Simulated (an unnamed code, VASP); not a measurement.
**Ti2NbB3 in VASP and in the unnamed code**

```
Ti Nb B
1.0
     3.43035    0.00000    0.00000
     0.00000    3.43035    0.00000
     0.00000    0.00000    7.56581
Ti Nb B
2 1 3
Direct
  0.00000 0.00000 0.50000
  0.00000 0.00000 0.00000
  0.50000 0.50000 0.00000
  0.50000 0.50000 0.70673
  0.50000 0.50000 0.29327
  0.50000 0.50000 0.50000
```

Alike in both runs: task relaxation of cell and atoms; functional PBE; k mesh 12 × 12 × 6; occupations gaussian, width 0.1 eV; no spin polarisation.

|  | VASP | unnamed code |
| --- | --- | --- |
| version | VASP 6.6.1 | unnamed code |
| potentials or method | VASP PAW PBE potentials, release 64 (Ti_sv, Nb_sv, B) | scalar-relativistic, plane waves, PAW |
| plane-wave cutoff (eV) | 600 | 420 |
| valence electrons in the cell | 46 | 46 |

|  | VASP | unnamed code | unnamed code less VASP |
| --- | --- | --- | --- |
| gap on the k mesh at the Fermi level, each at its own relaxed structure (eV) | none | none | - |
| relaxed volume (Å³/atom) | 14.88 | 14.88 | -0.006 |
| relaxed length of the cell vector where the two differ most in proportion (Å) | 3.436 | 3.435 | -0.0010 |

A gap of «none» marks a metal or a gap that the smearing closes.

How long it took:

- unnamed code: 71 s of wall time on 1 thread of an AMD EPYC 7R43 (Zen 3), started by `dft run input.yaml --threads 1 --pin off --max-ram 2560MiB --backend cpu --events-out ev --progress --plain --runs-dir out`.

Each run was timed once on a shared host, so it is rough. The unnamed code's time covers its whole relaxation, of 4 steps. The unnamed code was a development build. These times show the scale of the cost.
